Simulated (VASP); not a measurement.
The system is Be3PdCl3.

```xyz
7
Lattice="4.9470 0.0000 0.0000 0.0000 4.9470 0.0000 0.0000 0.0000 4.9470" Properties=species:S:1:pos:R:3 pbc="T T T"
Be    2.4735    0.0000    0.0000
Be    0.0000    2.4735    0.0000
Be    0.0000    0.0000    2.4735
Pd    0.0000    0.0000    0.0000
Cl    0.0000    2.4735    2.4735
Cl    2.4735    0.0000    2.4735
Cl    2.4735    2.4735    0.0000
```

- Program: VASP 6.6.1
- Task: relaxation of cell and atoms
- Functional: PBE
- Potentials or basis: VASP PAW PBE potentials, release 64 (Be, Pd, Cl)
- Cutoff: 600 eV
- k mesh: 4 × 4 × 4
- Occupations: gaussian, width 0.1 eV
- Spin: no spin polarisation

At the start: pressure -6.3 GPa; volume 17.30 Å³/atom.

Q: How do energy, volume and symmetry change on relaxing?

A: Over 3 steps the energy falls by 43.1 meV/atom and the volume is 15.37 Å³/atom (-11.1 %); space group Pm-3m (No. 221, to 0.1 Å) before and after.

The path:
| step | energy change (eV) | largest force (eV/Å) | pressure (GPa) | volume (Å³) |
| --- | --- | --- | --- | --- |
| 1 | 0.0000 | 0.0000 | -6.34 | 121.07 |
| 2 | -0.2942 | 0.0000 | -1.23 | 109.46 |
| 3 | -0.3017 | 0.0000 | -0.04 | 107.59 |

Final structure:
```
Be Pd Cl
1.0
     4.75611    0.00000    0.00000
     0.00000    4.75611    0.00000
     0.00000    0.00000    4.75611
Be Pd Cl
3 1 3
Direct
  0.50000 0.00000 0.00000
  0.00000 0.50000 0.00000
  0.00000 0.00000 0.50000
  0.00000 0.00000 0.00000
  0.00000 0.50000 0.50000
  0.50000 0.00000 0.50000
  0.50000 0.50000 0.00000
```

Caveat: an odd number of electrons without spin polarisation forces a metal; a magnetic or distorted state may lie lower.

The PBE cell relaxation behind this (7 atoms in its input) took 45 s of wall time on one MPI rank of Intel Xeon 6975P-C (Granite Rapids). Command: `mpirun -np 1 vasp_std > vasp.out`. The host was shared, so the time is rough.
